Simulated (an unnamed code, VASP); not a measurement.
Al3InN4: VASP beside the unnamed code

```
In Al N
1.0
    -3.18149    0.00000    0.00000
     0.00000    5.52851    0.01825
     1.59075   -2.78114   -5.17366
In Al N
1 3 4
Direct
  0.99761 0.32725 0.99522
  0.50093 0.83715 0.00186
  0.75392 0.42084 0.50784
  0.24342 0.91094 0.48684
  0.79396 0.12461 0.58792
  0.31175 0.64970 0.62349
  0.57434 0.21556 0.14869
  0.06007 0.74995 0.12014
```

Alike in both runs: functional LDA; k mesh 6 × 6 × 6; occupations gaussian, width 0.1 eV; no spin polarisation.

The unnamed code relaxed the structure, and its values are those at the end. VASP's run is a single point on that final structure, the one shown.

|  | VASP | unnamed code |
| --- | --- | --- |
| version | VASP 6.6.1 | unnamed code |
| potentials or method | VASP PAW LDA potentials, release 64 (In_d, Al, N), cutoff 520 eV | scalar-relativistic, plane waves, PAW |
| valence electrons in the cell | 42 | 42 |

|  | VASP | unnamed code | unnamed code less VASP |
| --- | --- | --- | --- |
| gap on the k mesh at the Fermi level (eV) | 2.42 | 2.42 | +0.002 |
| least direct gap on the mesh (eV) | 2.42 | 2.42 | +0.002 |
| pressure (GPa) | 0.4 | -0.1 | -0.52 |
| rms of the force components (eV/Å) | 0.016 | 0.016 | -0.0002 |

LDA's correlation is that of Perdew and Zunger in VASP and of Perdew and Wang (1992) in the unnamed code.

Time and hardware:

- unnamed code: 5.3 s of wall time on 8 threads of an AMD EPYC 9R45 (Zen 5), started by `dft run input.yaml --threads 8 --pin off --max-ram 18432MiB --backend cpu --events-out ev --progress --plain --runs-dir out`.

Each time is that of a single run on a shared host, so it is rough. The unnamed code's time covers its whole relaxation, of 5 steps. The unnamed code was a development build.
